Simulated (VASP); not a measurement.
# NaI (P1) in VASP: notebook

Runs on NaI. Level: PBE. Tasks: single point, molecular dynamics.

All numbers are computed with VASP 6.6.1; they aren't measurements. Logs are shortened: lines on timing, memory, paths and dates and some standing lists are left out, and cuts for length are marked.

### 1 The cell of the first run

The typed cell holds 16 atoms: a = 9.195 Å, b = 9.195 Å, c = 9.195 Å, α = 60.00°, β = 60.00°, γ = 60.00°.

### 2 Single point, PBE

File INCAR:

```
ALGO = Normal
EDIFF = 1E-6
ENCUT = 520
GGA = PE
ISIF = 2
ISMEAR = -1
LASPH = True
LCHARG = False
LREAL = Auto
LWAVE = False
NBANDS = 70
NELM = 100
PREC = Accurate
SIGMA = 0.05
```

File KPOINTS:

```
k-points
0
Gamma
  1 1 1
```

File POSCAR:

```
NaI
1.0
    0.0000000000      6.5016870000      6.5016870000
    6.5016870000      0.0000000000      6.5016870000
    6.5016870000      6.5016870000      0.0000000000
Na I
8 8
Direct
   -0.1578513392      0.1212608358      0.0630297952
   -0.0344987386     -0.2101300785      0.5961991096
    0.0261547503      0.5479885451     -0.0360598718
   -0.0781873997      0.4153306673      0.5699520755
    0.5169658275     -0.0021917389      0.0572389904
    0.3559076283      0.0617993453      0.6460784716
    0.4601421139      0.4579580653     -0.1592202147
    0.5510262183      0.5341536743      0.3828852419
    0.2313861003      0.3318677137      0.2281407887
    0.2199198454      0.4248205120      0.6950580672
    0.1930114446      0.9498457862      0.0587078400
    0.2325396470      0.8241245695      0.6464937485
    0.7163448502      0.1501379565      0.3968585384
    0.8243860401      0.1114787593      0.7709998959
    0.7282725237      0.7664626119      0.3814856052
    0.6441097518      0.5916464450      0.9335730865
```

Potentials or basis: VASP PAW PBE potentials, release 64 (Na_pv, I).

Started as:

```console
cat potpaw_PBE.64/Na_pv/POTCAR potpaw_PBE.64/I/POTCAR > POTCAR
mpirun -np 1 vasp_gam > vasp.out
```

OUTCAR:

```text
EDIFF = 1E-6
   ENCUT = 520
   GGA = PE
   ISIF = 2
   ISMEAR = -1
   LASPH = True
   LREAL = Auto
   NELM = 100
   PREC = Accurate

 ion  position               nearest neighbor table
   1  0.842  0.121  0.063-  11 2.78  13 2.79  14 2.82
   2  0.966  0.790  0.596-  12 2.90  10 2.96  13 3.18
   3  0.026  0.548  0.964-  10 2.64   9 3.07
   4  0.922  0.415  0.570-  14 2.78  15 2.89   9 3.14
   5  0.517  0.998  0.057-  14 2.96
   6  0.356  0.062  0.646-  12 2.92  11 3.11  10 3.11
   7  0.460  0.458  0.841-   9 3.04  12 3.10  16 3.11
   8  0.551  0.534  0.383-  13 3.03  10 3.16
   9  0.231  0.332  0.228-   7 3.04   3 3.07   4 3.14
  10  0.220  0.425  0.695-   3 2.64   2 2.96   6 3.11   8 3.16  12 3.53
  11  0.193  0.950  0.059-   1 2.78   6 3.11
  12  0.233  0.824  0.646-   2 2.90   6 2.92   7 3.10  14 3.34  10 3.53
  13  0.716  0.150  0.397-   1 2.79   8 3.03   2 3.18  15 3.55
  14  0.824  0.111  0.771-   4 2.78   1 2.82   5 2.96  12 3.34
  15  0.728  0.766  0.381-   4 2.89  13 3.55
  16  0.644  0.592  0.934-   7 3.11

  LATTYP: Found a face centered cubic cell.
 ALAT       =    13.0033740000

  Lattice vectors:

 A1 = (   0.0000000000,   6.5016870000,   6.5016870000)
 A2 = (   6.5016870000,   0.0000000000,   6.5016870000)
 A3 = (   6.5016870000,   6.5016870000,   0.0000000000)

Analysis of symmetry for initial positions (statically):
=====================================================================
 Subroutine PRICEL returns:
 Original cell was already a primitive cell.

 Routine SETGRP: Setting up the symmetry group for a
 face centered cubic supercell.

 Subroutine GETGRP returns: Found  1 space group operations
 (whereof  1 operations were pure point group operations)
 out of a pool of 48 trial point group operations.

The static configuration has the point symmetry C_1 .

Analysis of symmetry for dynamics (positions and initial velocities):
=====================================================================
 Subroutine PRICEL returns:
 Original cell was already a primitive cell.

 Routine SETGRP: Setting up the symmetry group for a
 face centered cubic supercell.

 Subroutine GETGRP returns: Found  1 space group operations
 (whereof  1 operations were pure point group operations)
 out of a pool of 48 trial point group operations.

The dynamic configuration has the point symmetry C_1 .

 Subroutine INISYM returns: Found  1 space group operations
 (whereof  1 operations are pure point group operations),
 and found     1 'primitive' translations

----------------------------------------------------------------------------------------

                                     Primitive cell

  volume of cell :     549.6778

  direct lattice vectors                    reciprocal lattice vectors
     0.000000000  6.501687000  6.501687000    -0.076903118  0.076903118  0.076903118
     6.501687000  0.000000000  6.501687000     0.076903118 -0.076903118  0.076903118
     6.501687000  6.501687000  0.000000000     0.076903118  0.076903118 -0.076903118

  length of vectors
     9.194773934  9.194773934  9.194773934     0.133200107  0.133200107  0.133200107

  position of ions in fractional coordinates (direct lattice)
     0.842148661  0.121260836  0.063029795
     0.965501261  0.789869921  0.596199110
     0.026154750  0.547988545  0.963940128
     0.921812600  0.415330667  0.569952075
     0.516965828  0.997808261  0.057238990
     0.355907628  0.061799345  0.646078472
[... 8 lines left out ...]
     0.728272524  0.766462612  0.381485605
     0.644109752  0.591646445  0.933573086

  ion indices of the primitive-cell ions
   primitive index   ion index
                 1           1
                 2           2
                 3           3
                 4           4
                 5           5
                 6           6
[... 8 lines left out ...]
                15          15
                16          16

----------------------------------------------------------------------------------------

 KPOINTS: k-points

Automatic generation of k-mesh.
 Grid dimensions read from file:
 generate k-points for:    1    1    1

 Generating k-lattice:

  Cartesian coordinates                     Fractional coordinates (reciprocal lattice)
    -0.076903118  0.076903118  0.076903118     1.000000000  0.000000000  0.000000000
     0.076903118 -0.076903118  0.076903118     0.000000000  1.000000000  0.000000000
     0.076903118  0.076903118 -0.076903118     0.000000000  0.000000000  1.000000000

  Length of vectors
     0.133200107  0.133200107  0.133200107

  Shift w.r.t. Gamma in fractional coordinates (k-lattice)
     0.000000000  0.000000000  0.000000000

 Subroutine IBZKPT returns following result:
 ===========================================

 Found      1 irreducible k-points:

 Following reciprocal coordinates:
            Coordinates               Weight
  0.000000  0.000000  0.000000      1.000000
   k-points           NKPTS =      1   k-points in BZ     NKDIM =      1   number of bands    NBANDS=     70
   number of dos      NEDOS =    301   number of ions     NIONS =     16
   total plane-waves  NPLWV = 343000
   dimension x,y,z NGX =    70 NGY =   70 NGZ =   70
   dimension x,y,z NGXF=   140 NGYF=  140 NGZF=  140
   ions per type =               8   8
   NGX,Y,Z   is equivalent  to a cutoff of  12.66, 12.66, 12.66 a.u.
   NGXF,Y,Z  is equivalent  to a cutoff of  25.31, 25.31, 25.31 a.u.
 SYSTEM =  unknown system
   PREC   = accura    normal or accurate (medium, high low for compatibility)
   ISTART =      0    job   : 0-new  1-cont  2-samecut
   ICHARG =      2    charge: 1-file 2-atom 10-const
   ISPIN  =      1    spin polarized calculation?
   LNONCOLLINEAR =      F non collinear calculations
   LSORBIT =      F    spin-orbit coupling
   LASPH  =      T    aspherical Exc in radial PAW
   ENCUT  =  520.0 eV  38.22 Ry    6.18 a.u.  17.10 17.10 17.10*2*pi/ulx,y,z
   NELM   =    100;   NELMIN=  2; NELMDL= -5     # of ELM steps
   EDIFF  = 0.1E-05   stopping-criterion for ELM
   LREAL  =      T    real-space projection
   EDIFFG = 0.1E-04   stopping-criterion for IOM
   NSW    =      0    number of steps for IOM
   IBRION =     -1    ionic relax: 0-MD 1-quasi-New 2-CG
   NFREE  =      0    steps in history (QN), initial steepest desc. (CG)
   ISIF   =      2    stress and relaxation
   ISYM   =      2    0-nonsym 1-usesym 2-fastsym
   POTIM  = 0.5000    time-step for ionic-motion
   TEBEG  =    0.0;   TEEND  =   0.0 temperature during run
   PSTRESS=    0.0 pullay stress
   NELECT =     112.0000    total number of electrons
   NUPDOWN=      -1.0000    fix difference up-down
   EMIN   =  10.00;   EMAX   =-10.00  energy-range for DOS
   EFERMI =   0.00;   METHOD = LEGACY
   ISMEAR =    -1;   SIGMA  =   0.05  broadening in eV -4-tet -1-fermi 0-gaus
   EFERMI_NEDOS =   21; number of points for ismear=-14 and -15
   IALGO  =     38    algorithm
   IMIX   =      4    mixing-type and parameters
     AMIX     =   0.40;   BMIX     =  1.00
     AMIX_MAG =   1.60;   BMIX_MAG =  1.00
  volume/ion in A,a.u.               =      34.35       231.84
  Fermi-wavevector in a.u.,A,eV,Ry     =   0.963337  1.820442 12.626446  0.928018
  Thomas-Fermi vector in A             =   2.092873
   LORBIT       =      0    0 simple, 1 ext, 2 COOP (PROOUT), +10 PAW based schemes
   GGA     = PE    functional components
   LHFCALC =     F    Hartree Fock is set to
   AEXX    =    0.0000 exact exchange contribution
   IVDW    =     0    specifies the selected vdW correction
   LEPSILON=     F    determine dielectric tensor
   LRPA    =     F    only Hartree local field effects (RPA)
 non-spin polarized calculation
  energy-cutoff  :      520.00
  volume of cell :      549.68
 maximum number of plane-waves:      7421
 NGX is ok and might be reduce to    70

 number of electron     112.0000007 magnetization

 Free energy of the ion-electron system (eV)
  ---------------------------------------------------
  ext. energy  EPLUGINS =         0.00000000
  ---------------------------------------------------
  free energy    TOTEN  =       -37.36317285 eV

  energy without entropy =      -37.36317285  energy(sigma->0) =      -37.36317285

 E-fermi :   2.7209     XC(G=0):  -7.5304

 val. band max:        1.5911279619   @ k =   0.0000   0.0000   0.0000
 cond. band min:       3.8629309603   @ k =   0.0000   0.0000   0.0000
 fundamental gap:      2.2718029983
 Fermi energy:         2.7209136480

 k-point     1 :       0.0000    0.0000    0.0000
  band No.  band energies     occupation
      1     -22.3657      2.00000
      2     -22.3344      2.00000
      3     -22.3109      2.00000
      4     -22.3044      2.00000
      5     -22.2784      2.00000
      6     -22.2384      2.00000
[... 60 lines left out ...]
     67       6.9579      0.00000
     68       7.0818      0.00000
 [bands above 68 left out]

------------------------ aborting loop because EDIFF is reached ----------------------------------------

  FORCE on cell =-STRESS in cart. coord.  units (eV):
  Direction    XX          YY          ZZ          XY          YZ          ZX
  --------------------------------------------------------------------------------------
  -------------------------------------------------------------------------------------
  Total       16.4627804      9.7977988     10.9545104     -1.8243907     -1.4835759      1.2737826
  in kB       47.9850110     28.5582064     31.9297401     -5.3176564     -4.3242639      3.7127674
  external PRESSURE =      36.1576525 kB  Pullay stress =       0.0000000 kB

 VOLUME and BASIS-vectors are now :
 -----------------------------------------------------------------------------
  energy-cutoff  :      520.00
  volume of cell :      549.68
      direct lattice vectors                 reciprocal lattice vectors
     0.000000000  6.501687000  6.501687000    -0.076903118  0.076903118  0.076903118
     6.501687000  0.000000000  6.501687000     0.076903118 -0.076903118  0.076903118
     6.501687000  6.501687000  0.000000000     0.076903118  0.076903118 -0.076903118

 POSITION                                       TOTAL-FORCE (eV/Angst)
 -----------------------------------------------------------------------------------
      1.19820      5.88519      6.26379         0.277011     -0.118699     -0.003879
      9.01179     10.15369     11.41287         0.008520     -0.900144      0.047576
      9.83009      6.43729      3.73290         1.379800      0.400903     -0.461082
      6.40600      9.69899      8.69369         0.022022      0.123459      0.696444
      6.85959      3.73330      9.84859         0.253605     -0.159459     -0.496600
      4.60240      6.51460      2.71580        -0.105612      0.218853      0.230333
[... 8 lines left out ...]
      7.46360      7.21530      9.71830        -0.761308     -0.362928     -0.356204
      9.91650     10.25760      8.03450        -0.154462      0.426880      0.359728
 -----------------------------------------------------------------------------------
    total drift:                                0.004006     -0.001385      0.002235

  FREE ENERGIE OF THE ION-ELECTRON SYSTEM (eV)
  ---------------------------------------------------
  free  energy   TOTEN  =       -37.3631728495 eV

  energy  without entropy=      -37.3631728489  energy(sigma->0) =      -37.36317285
```

Wall time 6.7 min (1 thread of Intel Xeon 8259CL, shared host); peak memory 0.64 GiB.

Results:

- Free energy: -37.3632 eV
- Pressure: 3.6 GPa
- Largest force: 1.730 eV/Å

Forces on the atoms (eV/Å):
```
Na   0.277 -0.119 -0.004
Na   0.009 -0.900  0.048
Na   1.380  0.401 -0.461
Na   0.022  0.123  0.696
Na   0.254 -0.159 -0.497
Na  -0.106  0.219  0.230
Na   0.162  0.044  0.198
Na  -0.035 -0.164 -0.048
I   -0.199  0.049  0.014
I   -1.705 -0.214 -0.199
I   -0.136  0.667  0.344
I   -0.652  0.516  0.330
I    1.075  0.196  0.113
I    0.570 -0.723 -0.768
I   -0.761 -0.363 -0.356
I   -0.154  0.427  0.360
```

Caveat: the k points lie up to 0.84 Å⁻¹ apart, too coarse for converged energies, forces and pressures; spin-orbit coupling is left out, which moves the levels of the heavy elements; forces of over 1 eV/Å act on the atoms, so gaps and moduli don't describe the material at rest.

### 3 Single point, PBE

File INCAR:

```
ALGO = Normal
EDIFF = 1E-7
ENCUT = 520
GGA = PE
ISIF = 2
ISMEAR = -1
LASPH = T
LCHARG = F
LREAL = Auto
LWAVE = F
NBANDS = 70
NELM = 100
PREC = Accurate
SIGMA = 0.05
```

KPOINTS is that of step 2.

File POSCAR:

```
NaI
1.0
    0.0000000000      6.5016870000      6.5016870000
    6.5016870000      0.0000000000      6.5016870000
    6.5016870000      6.5016870000      0.0000000000
Na I
8 8
Direct
   -0.1943726297      0.2072154504      0.0774183685
    0.0034298790     -0.2404145263      0.5252175320
   -0.0054524310      0.7447528618      0.0817864656
    0.0404664205      0.3528161230      0.5116056802
    0.4984244858     -0.0956213364      0.1108020118
    0.4064175959      0.0444192407      0.5698059596
    0.4316879604      0.5380603526     -0.1750622569
    0.6078806931      0.5202111390      0.2923318210
    0.2731983253      0.3341363557      0.1554442716
    0.2845107739      0.4304267492      0.5782345413
    0.1598738912      0.9696944808      0.0753112231
    0.2043238932      0.8568468461      0.6009286513
    0.7296798508      0.1465235100      0.4611495447
    0.7027637596      0.1212070037      0.8665520195
    0.7479674122      0.6821229629      0.4323570175
    0.6606823737      0.5831178892      0.9641882176
```

Potentials or basis: VASP PAW PBE potentials, release 64 (Na_pv, I).

Started as:

```console
cat potpaw_PBE.64/Na_pv/POTCAR potpaw_PBE.64/I/POTCAR > POTCAR
mpirun -np 1 vasp_gam > vasp.out
```

Wall time 4.4 min (1 thread of Intel Xeon 8259CL, shared host); peak memory 0.63 GiB.

It converged, with:

```
Free energy   : -37.4533 eV
Pressure      : 4.1 GPa
Largest force : 1.674 eV/Å
```

Forces in eV/Å, atoms in the order of the input:
```
Na  -0.088  0.074 -0.351
Na   0.279 -0.672 -0.058
Na  -0.452 -0.195  0.538
Na  -0.054  0.103 -0.402
Na   0.435 -0.385 -0.300
Na   0.047  0.301  0.334
Na  -0.480 -0.169  0.566
Na   0.929  1.166 -0.581
I    0.626  0.202 -0.769
I    0.013 -0.028 -0.748
I   -0.441 -0.017 -0.126
I    0.464  0.271  0.341
I   -0.977  0.244 -0.009
I   -0.096  0.654  0.840
I    0.347 -0.275 -0.210
I   -0.554 -1.273  0.935
```

Stress tensor (GPa, compression positive):
```
 5.10 -0.43 -0.42
-0.43  3.68 -0.76
-0.42 -0.76  3.56
```

Levels at points of the mesh, in eV from the Fermi level:
| k point | band 54 | band 55 | band 56 | band 57 | band 58 | band 59 |
| --- | --- | --- | --- | --- | --- | --- |
| (0.00, 0.00, 0.00) | -1.66 | -1.37 | -1.12 | 1.12 | 2.52 | 2.70 |

Caveat: the k points lie up to 0.84 Å⁻¹ apart, too coarse for converged energies, forces and pressures; the atoms stand as in a frame of molecular dynamics; spin-orbit coupling is left out, which moves the levels of the heavy elements; forces of over 1 eV/Å act on the atoms, so gaps and moduli don't describe the material at rest.

[end of part 1 of 2]
